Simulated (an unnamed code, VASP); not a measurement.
## One calculation of Yb, two programs

```xyz
1
Lattice="-2.1657 2.1657 2.1657 2.1657 -2.1657 2.1657 2.1657 2.1657 -2.1657" Properties=species:S:1:pos:R:3 pbc="T T T"
Yb    0.0000    0.0000    0.0000
```

Alike in both runs: task single point; functional LDA; k mesh 9 × 9 × 9; occupations fermi-dirac, width 0.05 eV; collinear spin.

```csv
,VASP,unnamed code
version,VASP 6.6.1,unnamed code
potentials or method,"VASP PAW PBE potentials, release 64 (Yb)",unnamed-code PAW
plane-wave cutoff (eV),520,420
valence electrons in the cell,24,24
```

|  | VASP | unnamed code | unnamed code less VASP |
| --- | --- | --- | --- |
| gap on the k mesh at the Fermi level (eV) | none | none | - |
| pressure (GPa) | -5.5 | -4.7 | +0.80 |
| net moment per atom (μB) | 0.00 | 0.00 | 0.000 |

VASP's potentials were made for PBE, not for LDA. LDA's correlation is that of Perdew and Zunger in VASP and of Perdew and Wang (1992) in the unnamed code. A gap of «none» marks a metal or a gap that the smearing closes.

Neither program's run includes spin-orbit coupling.

Cost of the runs:

- unnamed code: 3.5 s of wall time on 2 threads of an Arm Neoverse V1, started by `dft run input.yaml --threads 2 --pin off --max-ram 5632MiB --backend cpu --events-out ev --progress --plain --runs-dir out`.

Each run was timed once on a shared host, so it is rough. A time includes anything else that the run computed. The unnamed code was a development build. These times show the scale of the cost.
